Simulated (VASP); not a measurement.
Here is a VASP 6.6.1 calculation.

Contents of INCAR:

```
SYSTEM = Fe
PREC = Accurate
ENCUT = 600
EDIFF = 1E-6
ISMEAR = -1
SIGMA = 0.1
LREAL = .False.
LASPH = .True.
NELM = 200
ALGO = Normal
ISIF = 2
LWAVE = .False.
LCHARG = .False.
ISPIN = 2
MAGMOM = 3
LORBIT = 11
LMAXMIX = 4
NBANDS = 14
GGA_COMPAT = .False.
```

Contents of KPOINTS:

```
regular mesh
0
Gamma
  12 12 12
  0 0 0
```

The input POSCAR:

```
Fe
1.0
    0.0000000000      1.9417396906      1.9651051623
    1.4984397099      0.0000000000      1.9651051623
    1.4984397099      1.9417396906      0.0000000000
Fe
1
Direct
    0.0000000000      0.0000000000      0.0000000000
```

Potentials or basis: VASP PAW LDA potentials, release 64 (Fe).

Command:

```console
$ cat potpaw_LDA.64/Fe/POTCAR > POTCAR
$ mpirun -np 1 vasp_std > vasp.out
```

Predict the net moment.

2.12 μB per cell.

Estimate the pressure.

-19.1 GPa.

Estimate the site moments.

Fe +2.10 μB.

Stress tensor (GPa, compression positive):
```
-24.58   0.00   0.00
  0.00 -15.43   0.00
  0.00   0.00 -17.44
```

Caveat: the stress differs along the axes, from -25 to -15 GPa.

Timing: the LDA single point behind this took 2.1 min (wall time) on one MPI rank of Intel Xeon 8481C. The host was shared with other jobs, which can slow a run.
